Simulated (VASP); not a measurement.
# MgSe (P6_3mc) in VASP: further runs

Runs on MgSe. Level: PBEsol. Tasks: single point.

All numbers are computed with VASP 6.6.1; they aren't measurements. Logs are shortened: lines on timing, memory, paths and dates and some standing lists are left out, and cuts for length are marked.

## (1) The cell of the first run

The structure is hexagonal, space group P6_3mc (No. 186). The conventional cell has a = 4.219 Å, b = 4.219 Å, c = 6.785 Å, α = 90.00°, β = 90.00°, γ = 120.00°. Mg (site symmetry 3m) has 4 Se at 2.57 to 2.58 Å within 3.4 Å. Se (site symmetry 3m) has 4 Mg at 2.57 to 2.58 Å within 3.4 Å.

## (2) Single point, PBEsol

INCAR reads:

```
ALGO     = Normal         # electronic algorithm
EDIFF    = 1E-6           # SCF threshold, eV
ENCUT    = 600            # plane-wave cutoff, eV
GGA      = PS             # functional
GGA_COMPAT= F            
ISIF     = 2              # what is computed and relaxed
ISMEAR   = 0              # smearing method
LASPH    = T              # aspherical terms in the spheres
LCHARG   = F              # write CHGCAR
LREAL    = F              # projectors in reciprocal space
LWAVE    = F              # write WAVECAR
NBANDS   = 16             # bands
NELM     = 120            # most SCF steps
PREC     = Accurate       # precision mode
SIGMA    = 0.01           # smearing width, eV
```

KPOINTS reads:

```
k-points
0
Gamma
  6 6 4
```

POSCAR reads:

```
MgSe
1.0
    4.2194985560      0.0000000000      0.0000000000
   -2.1097492780      3.6541929407      0.0000000000
    0.0000000000      0.0000000000      6.7847027756
Mg Se
2 2
Direct
    0.6666666667      0.3333333333      0.4976557326
    0.3333333333      0.6666666667      0.9976557326
    0.6666666667      0.3333333333      0.8773442674
    0.3333333333      0.6666666667      0.3773442674
```

Potentials or basis: VASP PAW PBE potentials, release 64 (Mg, Se).

On the command line:

```console
> cat potpaw_PBE.64/Mg/POTCAR potpaw_PBE.64/Se/POTCAR > POTCAR
> mpirun -np 1 vasp_std > vasp.out
```

OUTCAR:

```text
EDIFF = 1E-6
   ENCUT = 600
   GGA = PS
   ISIF = 2
   ISMEAR = 0
   LASPH = T
   LREAL = F
   NELM = 120
   PREC = Accurate

 ion  position               nearest neighbor table
   1  0.667  0.333  0.498-   4 2.57   4 2.57   4 2.57   3 2.58
   2  0.333  0.667  0.998-   3 2.57   3 2.57   3 2.57   4 2.58
   3  0.667  0.333  0.877-   2 2.57   2 2.57   2 2.57   1 2.58
   4  0.333  0.667  0.377-   1 2.57   1 2.57   1 2.57   2 2.58

  LATTYP: Found a hexagonal cell.
 ALAT       =     4.2194985560
 C/A-ratio  =     1.6079405374

  Lattice vectors:

 A1 = (   4.2194985560,   0.0000000000,   0.0000000000)
 A2 = (  -2.1097492780,   3.6541929407,   0.0000000000)
 A3 = (   0.0000000000,   0.0000000000,   6.7847027756)

Analysis of symmetry for initial positions (statically):
=====================================================================
 Subroutine PRICEL returns:
 Original cell was already a primitive cell.

 Routine SETGRP: Setting up the symmetry group for a
 hexagonal supercell.

 Subroutine GETGRP returns: Found 12 space group operations
 (whereof  6 operations were pure point group operations)
 out of a pool of 24 trial point group operations.

The static configuration has the point symmetry C_3v.
 The point group associated with its full space group is C_6v.

Analysis of symmetry for dynamics (positions and initial velocities):
=====================================================================
 Subroutine PRICEL returns:
 Original cell was already a primitive cell.

 Routine SETGRP: Setting up the symmetry group for a
 hexagonal supercell.

 Subroutine GETGRP returns: Found 12 space group operations
 (whereof  6 operations were pure point group operations)
 out of a pool of 24 trial point group operations.

The dynamic configuration has the point symmetry C_3v.
 The point group associated with its full space group is C_6v.

 Subroutine INISYM returns: Found 12 space group operations
 (whereof  6 operations are pure point group operations),
 and found     1 'primitive' translations

----------------------------------------------------------------------------------------

                                     Primitive cell

  volume of cell :     104.6124

  direct lattice vectors                    reciprocal lattice vectors
     4.219498556  0.000000000  0.000000000     0.236994986  0.136829119  0.000000000
    -2.109749278  3.654192941  0.000000000     0.000000000  0.273658238  0.000000000
     0.000000000  0.000000000  6.784702776     0.000000000  0.000000000  0.147390392

  length of vectors
     4.219498556  4.219498556  6.784702776     0.273658238  0.273658238  0.147390392

  position of ions in fractional coordinates (direct lattice)
     0.666666667  0.333333333  0.497655733
     0.333333333  0.666666667  0.997655733
     0.666666667  0.333333333  0.877344267
     0.333333333  0.666666667  0.377344267

  ion indices of the primitive-cell ions
   primitive index   ion index
                 1           1
                 2           2
                 3           3
                 4           4

----------------------------------------------------------------------------------------

 KPOINTS: k-points

Automatic generation of k-mesh.
 Grid dimensions read from file:
 generate k-points for:    6    6    4

 Generating k-lattice:

  Cartesian coordinates                     Fractional coordinates (reciprocal lattice)
     0.039499164  0.022804853  0.000000000     0.166666667  0.000000000  0.000000000
     0.000000000  0.045609706  0.000000000     0.000000000  0.166666667  0.000000000
     0.000000000  0.000000000  0.036847598     0.000000000  0.000000000  0.250000000

  Length of vectors
     0.045609706  0.045609706  0.036847598

  Shift w.r.t. Gamma in fractional coordinates (k-lattice)
     0.000000000  0.000000000  0.000000000

 Subroutine IBZKPT returns following result:
 ===========================================

 Found     21 irreducible k-points:

 Following reciprocal coordinates:
            Coordinates               Weight
  0.000000  0.000000  0.000000      1.000000
  0.166667  0.000000  0.000000      6.000000
  0.333333  0.000000  0.000000      6.000000
  0.500000  0.000000  0.000000      3.000000
  0.166667  0.166667  0.000000      6.000000
  0.333333  0.166667  0.000000     12.000000
[... 13 lines left out ...]
  0.333333  0.166667  0.500000     12.000000
  0.333333  0.333333  0.500000      2.000000
   k-points           NKPTS =     21   k-points in BZ     NKDIM =     21   number of bands    NBANDS=     16
   number of dos      NEDOS =    301   number of ions     NIONS =      4
   total plane-waves  NPLWV =  69984
   dimension x,y,z NGX =    36 NGY =   36 NGZ =   54
   dimension x,y,z NGXF=    72 NGYF=   72 NGZF=  108
   ions per type =               2   2
   NGX,Y,Z   is equivalent  to a cutoff of  14.18, 14.18, 13.23 a.u.
   NGXF,Y,Z  is equivalent  to a cutoff of  28.37, 28.37, 26.46 a.u.
 SYSTEM =  unknown system
[... 35 lines left out ...]
   LHFCALC =     F    Hartree Fock is set to
   AEXX    =    0.0000 exact exchange contribution
   IVDW    =     0    specifies the selected vdW correction
   LEPSILON=     F    determine dielectric tensor
   LRPA    =     F    only Hartree local field effects (RPA)
 non-spin polarized calculation
 Gauss-broadening in eV      SIGMA  =   0.01
  energy-cutoff  :      600.00
  volume of cell :      104.61
 maximum number of plane-waves:      3543
 NGX is ok and might be reduce to    36
   NGX = 17   NGY = 17   NGZ = 27

 number of electron      15.9999999 magnetization

 Free energy of the ion-electron system (eV)
  ---------------------------------------------------
  ext. energy  EPLUGINS =         0.00000000
  ---------------------------------------------------
  free energy    TOTEN  =       -16.03423656 eV

  energy without entropy =      -16.03423656  energy(sigma->0) =      -16.03423656

 E-fermi :   0.7890     XC(G=0):  -8.3642

 val. band max:        0.6940862900   @ k =   0.0000   0.0000   0.0000
 cond. band min:       3.2175068986   @ k =   0.0000   0.0000   0.0000
 fundamental gap:      2.5234206086
 Fermi energy:         0.7889982423

 k-point     1 :       0.0000    0.0000    0.0000
  band No.  band energies     occupation
      1     -11.0374      2.00000
      2     -10.4399      2.00000
      3      -2.6319      2.00000
      4       0.1491      2.00000
      5       0.1491      2.00000
      6       0.6019      2.00000
[... 8 lines left out ...]
     15       8.4370      0.00000
     16       9.3487      0.00000

 k-point     2 :       0.1667    0.0000    0.0000
  band No.  band energies     occupation
      1     -10.9243      2.00000
      2     -10.3849      2.00000
      3      -2.4275      2.00000
      4      -0.6907      2.00000
      5      -0.3178      2.00000
      6      -0.0743      2.00000
[... 8 lines left out ...]
     15       8.4660      0.00000
     16       8.7853      0.00000

 k-point     3 :       0.3333    0.0000    0.0000
  band No.  band energies     occupation
      1     -10.6584      2.00000
      2     -10.2922      2.00000
      3      -2.0515      2.00000
      4      -1.7233      2.00000
      5      -1.3981      2.00000
      6      -0.4242      2.00000
[... 8 lines left out ...]
     15       8.7057      0.00000
     16      10.0186      0.00000

 k-point     4 :       0.5000    0.0000    0.0000
  band No.  band energies     occupation
      1     -10.4788      2.00000
      2     -10.2796      2.00000
      3      -2.4213      2.00000
      4      -1.8871      2.00000
      5      -1.2817      2.00000
      6      -0.5718      2.00000
[... 8 lines left out ...]
     15       9.0079      0.00000
     16      10.5938      0.00000
[... 267 lines left out ...]
 k-point    19 :       0.1667    0.1667    0.5000
  band No.  band energies     occupation
      1     -10.5302      2.00000
      2     -10.5302      2.00000
      3      -1.8917      2.00000
      4      -1.8917      2.00000
      5      -0.3691      2.00000
      6      -0.3691      2.00000
[... 8 lines left out ...]
     15       8.8785      0.00000
     16       8.8785      0.00000

 k-point    20 :       0.3333    0.1667    0.5000
  band No.  band energies     occupation
      1     -10.3789      2.00000
      2     -10.3789      2.00000
      3      -2.3269      2.00000
      4      -2.3269      2.00000
      5      -0.7896      2.00000
      6      -0.7896      2.00000
[... 8 lines left out ...]
     15       9.3906      0.00000
     16       9.3906      0.00000

 k-point    21 :       0.3333    0.3333    0.5000
  band No.  band energies     occupation
      1     -10.3271      2.00000
      2     -10.3271      2.00000
      3      -2.2283      2.00000
      4      -2.2283      2.00000
      5      -1.3445      2.00000
      6      -1.3445      2.00000
[... 8 lines left out ...]
     15       9.3513      0.00000
     16       9.3513      0.00000

------------------------ aborting loop because EDIFF is reached ----------------------------------------

  FORCE on cell =-STRESS in cart. coord.  units (eV):
  Direction    XX          YY          ZZ          XY          YZ          ZX
  --------------------------------------------------------------------------------------
  -------------------------------------------------------------------------------------
  Total        0.0119253      0.0119253      0.0010540      0.0000000      0.0000000      0.0000000
  in kB        0.1826398      0.1826398      0.0161423      0.0000000      0.0000000      0.0000000
  external PRESSURE =       0.1271406 kB  Pullay stress =       0.0000000 kB

 VOLUME and BASIS-vectors are now :
 -----------------------------------------------------------------------------
  energy-cutoff  :      600.00
  volume of cell :      104.61
      direct lattice vectors                 reciprocal lattice vectors
     4.219498556  0.000000000  0.000000000     0.236994986  0.136829119  0.000000000
    -2.109749278  3.654192941  0.000000000     0.000000000  0.273658238  0.000000000
     0.000000000  0.000000000  6.784702776     0.000000000  0.000000000  0.147390392

 POSITION                                       TOTAL-FORCE (eV/Angst)
 -----------------------------------------------------------------------------------
      2.10975      1.21806      3.37645         0.000000     -0.000000     -0.000851
     -0.00000      2.43613      6.76880         0.000000     -0.000000     -0.000851
      2.10975      1.21806      5.95252        -0.000000      0.000000      0.000851
     -0.00000      2.43613      2.56017         0.000000     -0.000000      0.000851
 -----------------------------------------------------------------------------------
    total drift:                               -0.000000     -0.000000     -0.000520

  FREE ENERGIE OF THE ION-ELECTRON SYSTEM (eV)
  ---------------------------------------------------
  free  energy   TOTEN  =       -16.0342365594 eV

  energy  without entropy=      -16.0342365594  energy(sigma->0) =      -16.03423656
```

Run time: 18 s. Hardware: 1 thread of Intel Xeon 6975P-C (Granite Rapids), shared host; peak memory 0.25 GiB.

What came out:

```
Free energy            : -16.0342 eV
Pressure               : 0.0 GPa
Band gap on the k mesh : 2.52 eV
```

Caveat: the PAW data sets were made with another functional, which shifts forces and pressure a little.

## (3) Single point, PBEsol

INCAR reads:

```
SYSTEM = MgSe
PREC = Accurate ; ENCUT = 600
EDIFF = 1E-6 ; ISMEAR = 0
SIGMA = 0.01 ; LREAL = .FALSE.
LASPH = .TRUE. ; NELM = 120
ALGO = Normal ; ISIF = 2
LWAVE = .FALSE. ; LCHARG = .TRUE.
GGA = PS ; LELF = .TRUE.
LVHAR = .TRUE. ; NBANDS = 16
GGA_COMPAT = .FALSE.
```

KPOINTS reads:

```
Automatic mesh
0
G
  6 6 4
  0 0 0
```

POSCAR is that of step 2.

Potentials or basis: VASP PAW PBE potentials, release 64 (Mg, Se).

On the command line:

```console
> cat potpaw_PBE.64/Mg/POTCAR potpaw_PBE.64/Se/POTCAR > POTCAR
> mpirun -np 1 vasp_std > vasp.out
```

Run time: 21 s. Hardware: 1 thread of Intel Xeon 6975P-C (Granite Rapids), shared host; peak memory 0.25 GiB.

It converged, with:

```yaml
Free_energy: -16.0342 eV
Pressure: 0.0 GPa
Band_gap_on_the_k_mesh: 2.52 eV
```

Levels at points of the mesh, in eV from the valence-band top:
| k point | band 6 | band 7 | band 8 | band 9 | band 10 | band 11 |
| --- | --- | --- | --- | --- | --- | --- |
| (0.00, 0.00, 0.00) | -0.09 | -0.09 | 0.00 | 2.52 | 3.80 | 6.70 |
| (0.50, 0.00, 0.00) | -1.27 | -0.99 | -0.46 | 4.03 | 4.55 | 5.06 |
| (0.00, 0.00, 0.50) | -0.33 | -0.33 | -0.33 | 4.06 | 4.06 | 6.89 |
| (0.50, 0.00, 0.50) | -0.91 | -0.87 | -0.87 | 3.92 | 3.92 | 5.50 |

Caveat: the PAW data sets were made with another functional, which shifts forces and pressure a little.

## (4) Single point, PBEsol

This run uses another cell than the first one, of 25.76 Å³/atom.

INCAR reads:

```
SYSTEM = MgSe
  PREC = Accurate
  ENCUT = 600
  EDIFF = 1E-6
  ISMEAR = 0
  SIGMA = 0.01
  LREAL = .False.
  LASPH = .True.
  NELM = 120
  ALGO = Normal
  ISIF = 2
  LWAVE = .False.
  LCHARG = .True.
  GGA = PS
  LELF = .True.
  LVHAR = .True.
  NBANDS = 16
  GGA_COMPAT = .False.
```

KPOINTS reads:

```
Automatic mesh
0
Gamma
  6 6 4
  0 0 0
```

POSCAR reads:

```
MgSe
1.0
    4.1984010632      0.0000000000      0.0000000000
   -2.0992005316      3.6359219760      0.0000000000
    0.0000000000      0.0000000000      6.7507792617
Mg Se
2 2
Direct
    0.6666666667      0.3333333333      0.4976203343
    0.3333333333      0.6666666667      0.9976203343
    0.6666666667      0.3333333333      0.8773796657
    0.3333333333      0.6666666667      0.3773796657
```

On the command line:

```console
> cat potpaw_PBE.64/Mg/POTCAR potpaw_PBE.64/Se/POTCAR > POTCAR
> mpirun -np 1 vasp_std > vasp.out
```

Run time: 20 s. Hardware: 1 thread of Intel Xeon 6975P-C (Granite Rapids), shared host; peak memory 0.25 GiB.

The run converged. Its results:

* Free energy: -16.0306 eV
* Pressure: 0.8 GPa
* Band gap on the k mesh: 2.59 eV

Levels at points of the mesh, in eV from the valence-band top:
```tsv
k point	band 6	band 7	band 8	band 9	band 10	band 11
(0.00, 0.00, 0.00)	-0.09	-0.09	0.00	2.59	3.84	6.73
(0.50, 0.00, 0.00)	-1.29	-1.02	-0.47	4.03	4.57	5.10
(0.00, 0.00, 0.50)	-0.33	-0.33	-0.33	4.12	4.12	6.92
(0.50, 0.00, 0.50)	-0.92	-0.88	-0.88	3.93	3.93	5.52
```

Caveat: the PAW data sets were made with another functional, which shifts forces and pressure a little.

## (5) Single point, PBEsol (z stretched by -0.5 %, x and y held)

INCAR reads:

```
SYSTEM = MgSe
  PREC = Accurate
  ENCUT = 600
  EDIFF = 1E-6
  ISMEAR = 0
  SIGMA = 0.01
  LREAL = .FALSE.
  LASPH = .TRUE.
  NELM = 120
  ALGO = Normal
  ISIF = 2
  LWAVE = .FALSE.
  LCHARG = .FALSE.
  GGA = PS
  NBANDS = 16
  GGA_COMPAT = .FALSE.
```

KPOINTS reads:

```
Automatic mesh
0
G
  6 6 4
  0 0 0
```

POSCAR reads:

```
MgSe
1.0
    4.2194985560      0.0000000000      0.0000000000
   -2.1097492780      3.6541929407      0.0000000000
    0.0000000000      0.0000000000      6.7507792617
Mg Se
2 2
Direct
    0.6666666667      0.3333333333      0.4970596778
    0.3333333333      0.6666666667      0.9970596778
    0.6666666667      0.3333333333      0.8779403222
    0.3333333333      0.6666666667      0.3779403222
```

On the command line:

```console
> cat potpaw_PBE.64/Mg/POTCAR potpaw_PBE.64/Se/POTCAR > POTCAR
> mpirun -np 1 vasp_std > vasp.out
```

Wall time 20 s (1 thread of Intel Xeon 6975P-C (Granite Rapids), shared host); peak memory 0.25 GiB.

The run converged. Its results:

```yaml
Free_energy: -16.0337 eV
Pressure: 0.2 GPa
Band_gap_on_the_k_mesh: 2.52 eV
```

Stress tensor (GPa, compression positive):
```
0.20 0.00 0.00
0.00 0.20 0.00
0.00 0.00 0.34
```

Levels at points of the mesh, in eV from the valence-band top:
```csv
k point,band 6,band 7,band 8,band 9,band 10,band 11
"(0.00, 0.00, 0.00)",-0.12,-0.12,0.00,2.52,3.77,6.67
"(0.50, 0.00, 0.00)",-1.31,-1.02,-0.49,3.99,4.55,5.07
"(0.00, 0.00, 0.50)",-0.37,-0.37,-0.37,4.05,4.05,6.85
"(0.50, 0.00, 0.50)",-0.94,-0.88,-0.88,3.91,3.91,5.49
```

Caveat: the cell differs from its parent crystal (z stretched by -0.5 %, x and y held); the PAW data sets were made with another functional, which shifts forces and pressure a little.

## (6) Single point, PBEsol

This run uses another cell than the first one, of 25.76 Å³/atom.

INCAR reads:

```
SYSTEM = MgSe
PREC = Accurate
ENCUT = 600
EDIFF = 1E-6
ISMEAR = 0
SIGMA = 0.01
LREAL = .False.
LASPH = .True.
NELM = 120
ALGO = Normal
ISIF = 2
LWAVE = .False.
LCHARG = .False.
GGA = PS
NBANDS = 16
GGA_COMPAT = .False.
```

KPOINTS reads:

```
Automatic mesh
0
Gamma
  6 6 4
  0 0 0
```

POSCAR reads:

```
MgSe
1.0
    4.1984010632      0.0000000000      0.0000000000
   -2.0992005316      3.6359219760      0.0000000000
    0.0000000000      0.0000000000      6.7507792617
Mg Se
2 2
Direct
    0.6666666667      0.3333333333      0.4976219288
    0.3333333333      0.6666666667      0.9976219288
    0.6666666667      0.3333333333      0.8773780712
    0.3333333333      0.6666666667      0.3773780712
```

Potentials or basis: VASP PAW PBE potentials, release 64 (Mg, Se).

On the command line:

```console
> cat potpaw_PBE.64/Mg/POTCAR potpaw_PBE.64/Se/POTCAR > POTCAR
> mpirun -np 1 vasp_std > vasp.out
```

Wall time 19 s (1 thread of Intel Xeon 6975P-C (Granite Rapids), shared host); peak memory 0.25 GiB.

Results (log left out):

* Free energy: -16.0306 eV
* Pressure: 0.8 GPa
* Band gap on the k mesh: 2.59 eV

Levels at points of the mesh, in eV from the valence-band top:
```csv
k point,band 5,band 6,band 7,band 8,band 9,band 10,band 11,band 12
"(0.00, 0.00, 0.00)",-0.56,-0.09,-0.09,0.00,2.59,3.84,6.73,6.73
"(0.50, 0.00, 0.00)",-2.01,-1.29,-1.02,-0.47,4.03,4.57,5.10,6.79
"(0.00, 0.00, 0.50)",-0.33,-0.33,-0.33,-0.33,4.12,4.12,6.92,6.92
"(0.50, 0.00, 0.50)",-0.92,-0.92,-0.88,-0.88,3.93,3.93,5.52,5.52
```

Caveat: the PAW data sets were made with another functional, which shifts forces and pressure a little.

## (7) The runs side by side

| cell | gap on the mesh (eV) | pressure (GPa) |
| --- | --- | --- |
| a = 4.219, b = 4.219, c = 6.785 Å, angles 90.0, 90.0, 120.0°, 4 atoms, atomic positions A | 2.52 | 0.0 |
| a = 4.198, b = 4.198, c = 6.751 Å, angles 90.0, 90.0, 120.0°, 4 atoms, atomic positions A | 2.59 | 0.8 |
| a = 4.219, b = 4.219, c = 6.751 Å, angles 90.0, 90.0, 120.0°, 4 atoms, atomic positions B | 2.52 | 0.2 |

Alike in all rows: task single point; level PBEsol; potentials or basis VASP PAW PBE potentials, release 64 (Mg, Se); no spin polarisation; k mesh 6 × 6 × 4; cutoff (eV) 600; smearing gaussian 0.01 eV.

Caveats: the PAW data sets were made with another functional, which shifts forces and pressure a little.

Absolute energies hang on the potentials; compare differences alone.
